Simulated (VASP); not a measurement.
# MoS2 in VASP: notebook

The runs below take MoS2 through relaxation of the atoms, single point, with PBE, PBE0, PBEsol+D3(BJ), PBEsol+D4.

Program: VASP 6.6.1. These are calculated values, not measurements. Logs are shortened: lines on timing, memory, paths and dates and some standing lists are left out, and cuts for length are marked.

## 1. The cell of the first run

The cell holds a slab with vacuum, 9 atoms: a = 3.184 Å, b = 3.198 Å, c = 28.387 Å, α = 90.00°, β = 90.00°, γ = 120.43°.

## 2. Relaxation of the atoms, PBE

File INCAR:

```
PREC = Accurate
ENCUT = 520
EDIFF = 1E-6
ISMEAR = -1
SIGMA = 0.05
LREAL = F
LASPH = T
NELM = 100
ALGO = Normal
ISIF = 2
LWAVE = F
LCHARG = F
GGA = PE
IBRION = 2
NSW = 60
EDIFFG = -0.01
KPAR = 4
```

File KPOINTS:

```
Automatic mesh
0
Gamma
  7 7 1
```

File POSCAR:

```
MoS2
1.0
    3.1840155185     -0.0159200776      0.0000000000
   -1.6057949508      2.7653983638      0.0000000000
    0.0000000000      0.0000000000     28.3873198000
Mo S
3 6
Direct
    0.3333333333      0.6666666667      0.2281647700
    0.3333333333      0.6666666667      0.7718352300
    0.6666666667      0.3333333333      0.0000000000
    0.6666666667      0.3333333333      0.1734930900
    0.6666666667      0.3333333333      0.7171875100
    0.3333333333      0.6666666667      0.9453341200
    0.6666666667      0.3333333333      0.2828124900
    0.6666666667      0.3333333333      0.8265069100
    0.3333333333      0.6666666667      0.0546658800
```

Potentials or basis: VASP PAW PBE potentials, release 64 (Mo_sv, S).

On the command line:

```bash
cat potpaw_PBE.64/Mo_sv/POTCAR potpaw_PBE.64/S/POTCAR > POTCAR
mpirun -np 4 vasp_std > vasp.out
```

OUTCAR:

```text
PREC = Accurate
   ENCUT = 520
   EDIFF = 1E-6
   ISMEAR = -1
   LREAL = F
   LASPH = T
   NELM = 100
   ISIF = 2
   GGA = PE
   IBRION = 2
   NSW = 60
   EDIFFG = -0.01

 ion  position               nearest neighbor table
   1  0.333  0.667  0.228-   7 2.40   4 2.40   7 2.41   4 2.41   7 2.41   4 2.41
   2  0.333  0.667  0.772-   5 2.40   8 2.40   5 2.41   8 2.41   5 2.41   8 2.41
   3  0.667  0.333  0.000-   6 2.40   9 2.40   6 2.41   9 2.41   6 2.41   9 2.41
   4  0.667  0.333  0.173-   1 2.40   1 2.41   1 2.41
   5  0.667  0.333  0.717-   2 2.40   2 2.41   2 2.41
   6  0.333  0.667  0.945-   3 2.40   3 2.41   3 2.41
   7  0.667  0.333  0.283-   1 2.40   1 2.41   1 2.41
   8  0.667  0.333  0.827-   2 2.40   2 2.41   2 2.41
   9  0.333  0.667  0.055-   3 2.40   3 2.41   3 2.41

  LATTYP: Found a simple monoclinic cell.
 ALAT       =     3.1702383202
 B/A-ratio  =     8.9543172889
 C/A-ratio  =     1.0043583469
 COS(beta)  =    -0.4934813925

  Lattice vectors:

 A1 = (   1.5782205677,   2.7494782862,   0.0000000000)
 A2 = (   0.0000000000,   0.0000000000, -28.3873198000)
 A3 = (  -3.1840155185,   0.0159200776,   0.0000000000)

Analysis of symmetry for initial positions (statically):
=====================================================================
 Subroutine PRICEL returns:
 Original cell was already a primitive cell.

 Routine SETGRP: Setting up the symmetry group for a
 simple monoclinic supercell.

 Subroutine GETGRP returns: Found  2 space group operations
 (whereof  2 operations were pure point group operations)
 out of a pool of  4 trial point group operations.

The static configuration has the point symmetry C_1h.

Analysis of symmetry for dynamics (positions and initial velocities):
=====================================================================
 Subroutine PRICEL returns:
 Original cell was already a primitive cell.

 Routine SETGRP: Setting up the symmetry group for a
 simple monoclinic supercell.

 Subroutine GETGRP returns: Found  2 space group operations
 (whereof  2 operations were pure point group operations)
 out of a pool of  4 trial point group operations.

The dynamic configuration has the point symmetry C_1h.

 Subroutine INISYM returns: Found  2 space group operations
 (whereof  2 operations are pure point group operations),
 and found     1 'primitive' translations

----------------------------------------------------------------------------------------

                                     Primitive cell

  volume of cell :     249.2267

  direct lattice vectors                    reciprocal lattice vectors
     3.184015518 -0.015920078  0.000000000     0.314983334  0.182902635  0.000000000
    -1.605794951  2.765398364  0.000000000     0.001813323  0.362664503  0.000000000
     0.000000000  0.000000000 28.387319800     0.000000000  0.000000000  0.035226996

  length of vectors
     3.184055318  3.197812617 28.387319800     0.364236015  0.362669037  0.035226996

  position of ions in fractional coordinates (direct lattice)
     0.333333333  0.666666667  0.228164770
     0.333333333  0.666666667  0.771835230
     0.666666667  0.333333333  0.000000000
     0.666666667  0.333333333  0.173493090
     0.666666667  0.333333333  0.717187510
     0.333333333  0.666666667  0.945334120
     0.666666667  0.333333333  0.282812490
     0.666666667  0.333333333  0.826506910
     0.333333333  0.666666667  0.054665880

  ion indices of the primitive-cell ions
   primitive index   ion index
                 1           1
                 2           2
                 3           3
                 4           4
                 5           5
                 6           6
                 7           7
                 8           8
                 9           9

----------------------------------------------------------------------------------------

 KPOINTS: Automatic mesh

Automatic generation of k-mesh.
 Grid dimensions read from file:
 generate k-points for:    7    7    1

 Generating k-lattice:

  Cartesian coordinates                     Fractional coordinates (reciprocal lattice)
     0.044997619  0.026128948  0.000000000     0.142857143 -0.000000000  0.000000000
     0.000259046  0.051809215  0.000000000     0.000000000  0.142857143  0.000000000
     0.000000000  0.000000000  0.035226996     0.000000000  0.000000000  1.000000000

  Length of vectors
     0.052033716  0.051809862  0.035226996

  Shift w.r.t. Gamma in fractional coordinates (k-lattice)
     0.000000000  0.000000000  0.000000000

 Subroutine IBZKPT returns following result:
 ===========================================

 Found     25 irreducible k-points:

 Following reciprocal coordinates:
            Coordinates               Weight
  0.000000  0.000000  0.000000      1.000000
  0.142857  0.000000  0.000000      2.000000
  0.285714  0.000000  0.000000      2.000000
  0.428571  0.000000  0.000000      2.000000
  0.000000  0.142857  0.000000      2.000000
  0.142857  0.142857  0.000000      2.000000
[... 16 lines left out ...]
 -0.428571  0.428571  0.000000      2.000000
 -0.285714  0.428571  0.000000      2.000000
   k-points           NKPTS =     25   k-points in BZ     NKDIM =     25   number of bands    NBANDS=     46
   number of dos      NEDOS =    301   number of ions     NIONS =      9
   total plane-waves  NPLWV = 124416
   dimension x,y,z NGX =    24 NGY =   24 NGZ =  216
   dimension x,y,z NGXF=    48 NGYF=   48 NGZF=  432
   ions per type =               3   6
   NGX,Y,Z   is equivalent  to a cutoff of  12.53, 12.48, 12.65 a.u.
   NGXF,Y,Z  is equivalent  to a cutoff of  25.06, 24.95, 25.30 a.u.
 SYSTEM =  unknown system
   PREC   = accura    normal or accurate (medium, high low for compatibility)
   ISTART =      0    job   : 0-new  1-cont  2-samecut
   ICHARG =      2    charge: 1-file 2-atom 10-const
   ISPIN  =      1    spin polarized calculation?
   LNONCOLLINEAR =      F non collinear calculations
   LSORBIT =      F    spin-orbit coupling
   LASPH  =      T    aspherical Exc in radial PAW
   ENCUT  =  520.0 eV  38.22 Ry    6.18 a.u.   5.92  5.95 52.78*2*pi/ulx,y,z
   NELM   =    100;   NELMIN=  2; NELMDL= -5     # of ELM steps
   EDIFF  = 0.1E-05   stopping-criterion for ELM
   LREAL  =      F    real-space projection
   EDIFFG = -.1E-01   stopping-criterion for IOM
   NSW    =     60    number of steps for IOM
   IBRION =      2    ionic relax: 0-MD 1-quasi-New 2-CG
   NFREE  =      1    steps in history (QN), initial steepest desc. (CG)
   ISIF   =      2    stress and relaxation
   ISYM   =      2    0-nonsym 1-usesym 2-fastsym
   POTIM  = 0.5000    time-step for ionic-motion
   TEBEG  =    0.0;   TEEND  =   0.0 temperature during run
   PSTRESS=    0.0 pullay stress
   NELECT =      78.0000    total number of electrons
   NUPDOWN=      -1.0000    fix difference up-down
   EMIN   =  10.00;   EMAX   =-10.00  energy-range for DOS
   EFERMI =   0.00;   METHOD = LEGACY
   ISMEAR =    -1;   SIGMA  =   0.05  broadening in eV -4-tet -1-fermi 0-gaus
   EFERMI_NEDOS =   21; number of points for ismear=-14 and -15
   IALGO  =     38    algorithm
   IMIX   =      4    mixing-type and parameters
     AMIX     =   0.40;   BMIX     =  1.00
     AMIX_MAG =   1.60;   BMIX_MAG =  1.00
  volume/ion in A,a.u.               =      27.69       186.87
  Fermi-wavevector in a.u.,A,eV,Ry     =   1.111497  2.100424 16.808978  1.235425
  Thomas-Fermi vector in A             =   2.248060
   LORBIT       =      0    0 simple, 1 ext, 2 COOP (PROOUT), +10 PAW based schemes
   GGA     = PE    functional components
   LHFCALC =     F    Hartree Fock is set to
   AEXX    =    0.0000 exact exchange contribution
   IVDW    =     0    specifies the selected vdW correction
   LEPSILON=     F    determine dielectric tensor
   LRPA    =     F    only Hartree local field effects (RPA)
 conjugate gradient relaxation of ions
 non-spin polarized calculation
  energy-cutoff  :      520.00
  volume of cell :      249.23
 maximum number of plane-waves:      6752
   NGX = 11   NGY = 11   NGZ =105

--------------------------------------- Ionic step        1  -------------------------------------------

 number of electron      77.9999999 magnetization

 Free energy of the ion-electron system (eV)
  ---------------------------------------------------
  ext. energy  EPLUGINS =         0.00000000
  ---------------------------------------------------
  free energy    TOTEN  =       -65.52884774 eV

  energy without entropy =      -65.52884754  energy(sigma->0) =      -65.52884764

------------------------ aborting loop because EDIFF is reached ----------------------------------------

  FORCE on cell =-STRESS in cart. coord.  units (eV):
  Direction    XX          YY          ZZ          XY          YZ          ZX
  --------------------------------------------------------------------------------------
  -------------------------------------------------------------------------------------
  Total        0.7513552      0.7600745      2.2303005      0.8681357      0.0000000      0.0000000
  in kB        4.8301580      4.8862108     14.3376985      5.5808931      0.0000000      0.0000000
  external PRESSURE =       8.0180224 kB  Pullay stress =       0.0000000 kB
[... 110 lines left out ...]
  FREE ENERGIE OF THE ION-ELECTRON SYSTEM (eV)
  ---------------------------------------------------
  free  energy   TOTEN  =       -65.5337813871 eV

  energy  without entropy=      -65.5337812052  energy(sigma->0) =      -65.53378130

[... ionic steps 4 to 33 ...]

--------------------------------------- Ionic step       34  -------------------------------------------

 number of electron      77.9999998 magnetization

------------------------ aborting loop because EDIFF is reached ----------------------------------------
[... 81 lines left out ...]
--------------------------------------- Ionic step       36  -------------------------------------------

 number of electron      77.9999998 magnetization

 Free energy of the ion-electron system (eV)
  ---------------------------------------------------
  ext. energy  EPLUGINS =         0.00000000
  ---------------------------------------------------
  free energy    TOTEN  =       -65.56442058 eV

  energy without entropy =      -65.56442057  energy(sigma->0) =      -65.56442058

 E-fermi :   3.2726     XC(G=0):  -7.5759

 val. band max:        2.4944957894   @ k =   0.0000   0.0000   0.0000
 cond. band min:       4.1883849241   @ k =   0.1429   0.1429   0.0000
 fundamental gap:      1.6938891347
 Fermi energy:         3.2726387357

 k-point     1 :       0.0000    0.0000    0.0000
  band No.  band energies     occupation
      1     -58.5646      2.00000
      2     -58.5645      2.00000
      3     -58.5645      2.00000
      4     -32.7023      2.00000
      5     -32.7022      2.00000
      6     -32.7022      2.00000
[... 1165 lines left out ...]
     45       4.8410      0.00000
     46       5.4189      0.00000

 [... further k-points ...]

------------------------ aborting loop because EDIFF is reached ----------------------------------------

  FORCE on cell =-STRESS in cart. coord.  units (eV):
  Direction    XX          YY          ZZ          XY          YZ          ZX
  --------------------------------------------------------------------------------------
  -------------------------------------------------------------------------------------
  Total        0.0119961      0.0324906     -0.0695171      0.8105291      0.0000000      0.0000000
  in kB        0.0771182      0.2088688     -0.4468974      5.2105632      0.0000000      0.0000000
  external PRESSURE =      -0.0536368 kB  Pullay stress =       0.0000000 kB
[... 24 lines left out ...]
  FREE ENERGIE OF THE ION-ELECTRON SYSTEM (eV)
  ---------------------------------------------------
  free  energy   TOTEN  =       -65.5644205835 eV

  energy  without entropy=      -65.5644205695  energy(sigma->0) =      -65.56442058

 reached required accuracy - stopping structural energy minimisation
```

Wall time 27 min (4 MPI ranks of Intel Xeon Platinum 8259CL at 2.50GHz (Skylake/Cascade Lake), shared host); peak memory 0.5 GiB.

Results:

| Item | Value |
| --- | --- |
| Free energy | -65.5644 eV |
| Energy gained by relaxing | 4.0 meV/atom |
| Ionic steps | 36 |
| Largest force after relaxing | 0.009 eV/Å |
| Band gap on the k mesh | 1.69 eV (least direct gap 2.10 eV) |

Forces on the atoms (eV/Å):
```
Mo  -0.004 -0.001  0.006
Mo  -0.004 -0.001 -0.006
Mo   0.004  0.001  0.000
S    0.002  0.001  0.002
S    0.002  0.001  0.005
S   -0.002 -0.001  0.008
S    0.002  0.001 -0.005
S    0.002  0.001 -0.002
S   -0.002 -0.001 -0.008
```

The path:
```csv
step,energy change (eV),largest force (eV/Å),pressure (GPa)
1,0.0000,0.2067,0.80
2,-0.0049,0.0461,0.28
3,-0.0049,0.0495,0.26
4,-0.0051,0.0342,0.22
5,-0.0051,0.0312,0.22
6,-0.0053,0.0279,0.22
7,-0.0054,0.0905,0.21
8,-0.0055,0.0916,0.21
9,-0.0056,0.0903,0.21
10,-0.0058,0.0868,0.21
11,-0.0062,0.0830,0.21
12,-0.0070,0.0754,0.21
13,-0.0086,0.0555,0.21
14,-0.0114,0.0231,0.22
15,-0.0160,0.0595,0.23
16,-0.0213,0.1986,0.25
17,-0.0197,0.4947,0.36
18,-0.0223,0.3512,0.30
19,-0.0225,0.3479,0.30
20,-0.0231,0.3348,0.30
21,-0.0243,0.3112,0.29
22,-0.0264,0.2617,0.28
23,-0.0298,0.1692,0.24
24,-0.0331,0.1164,0.19
25,-0.0333,0.1865,0.17
26,-0.0333,0.1579,0.18
27,-0.0343,0.1085,0.14
28,-0.0352,0.0353,0.05
29,-0.0352,0.0397,0.04
30,-0.0352,0.0425,0.04
31,-0.0354,0.0294,0.02
32,-0.0354,0.0234,0.00
33,-0.0355,0.0300,-0.03
34,-0.0355,0.0182,-0.02
35,-0.0355,0.0186,-0.02
36,-0.0356,0.0085,-0.01
```

Final structure:
```
Mo S
1.0
     3.18402   -0.01592    0.00000
    -1.60579    2.76540    0.00000
     0.00000    0.00000   28.38732
Mo S
3 6
Direct
  0.33213 0.66663 0.25330
  0.33213 0.66663 0.74670
  0.66979 0.33344 0.00000
  0.66440 0.33325 0.19827
  0.66441 0.33325 0.69166
  0.33750 0.66682 0.94495
  0.66441 0.33325 0.30834
  0.66440 0.33325 0.80173
  0.33750 0.66682 0.05505
```

Caveat: there is no dipole correction, which matters where the two faces differ.

## 3. Single point, PBE0

Changes to POSCAR since step 2:

```diff
@@ -2,4 +2,4 @@
 1.0
-    3.1840155185     -0.0159200776      0.0000000000
-   -1.6057949508      2.7653983638      0.0000000000
+    3.1840155185      0.0000000000      0.0000000000
+   -1.5920077592      2.7574383250      0.0000000000
     0.0000000000      0.0000000000     28.3873198000
```

File INCAR.step1:

```
SYSTEM = MoS2
ALGO = Normal
EDIFF = 1E-5
ENCUT = 520
GGA = PE
ISIF = 2
ISMEAR = 0
KPAR = 4
LASPH = .True.
LCHARG = .False.
LREAL = .False.
LWAVE = .True.
NBANDS = 49
NELM = 60
PREC = Accurate
SIGMA = 0.01
```

File INCAR.step2:

```
SYSTEM = MoS2
AEXX = 0.25
ALGO = Normal
EDIFF = 1E-6
ENCUT = 520
GGA = PE
ISIF = 2
ISMEAR = 0
ISTART = 1
KPAR = 4
LASPH = .True.
LCHARG = .False.
LHFCALC = .True.
LREAL = .False.
LWAVE = .False.
NBANDS = 49
NELM = 60
PREC = Accurate
PRECFOCK = Fast
SIGMA = 0.01
```

File KPOINTS:

```
k-points
0
Gamma
  6 6 1
  0 0 0
```

Potentials or basis: VASP PAW PBE potentials, release 64 (Mo_sv, S).

On the command line:

```bash
cat potpaw_PBE.64/Mo_sv/POTCAR potpaw_PBE.64/S/POTCAR > POTCAR
cp INCAR.step1 INCAR
mpirun -np 4 vasp_std > vasp.out
cp INCAR.step2 INCAR
mpirun -np 4 vasp_std > vasp.out
```

Run time: 49 min. Hardware: 4 MPI ranks of Intel Xeon Platinum 8259CL at 2.50GHz (Skylake/Cascade Lake), shared host; peak memory 0.45 GiB.

The run converged. Its results:

```
Free energy            : -85.2238 eV
Largest force          : 0.356 eV/Å
Band gap on the k mesh : 2.37 eV (least direct gap 2.78 eV)
```

Forces in eV/Å, atoms in the order of the input:
```
Mo   0.000  0.000  0.004
Mo   0.000  0.000 -0.004
Mo   0.000  0.000  0.000
S    0.000  0.000  0.356
S    0.000  0.000  0.315
S    0.000  0.000  0.355
S    0.000  0.000 -0.315
S    0.000  0.000 -0.356
S    0.000  0.000 -0.355
```

Levels at points of the mesh, in eV from the valence-band top:
```
           k point  band 35  band 36  band 37  band 38  band 39  band 40  band 41  band 42  band 43  band 44
(0.00, 0.00, 0.00)    -2.18    -1.92    -0.70    -0.31     0.00     3.77     3.77     3.78     3.78     3.79
(0.50, 0.00, 0.00)    -1.69    -1.65    -1.28    -1.25    -1.23     3.16     3.16     3.18     3.69     3.75
```

Caveat: there is no dipole correction, which matters where the two faces differ; the PAW data sets were made with another functional, which shifts forces and pressure a little.

(Continued in part 2 of 2.)
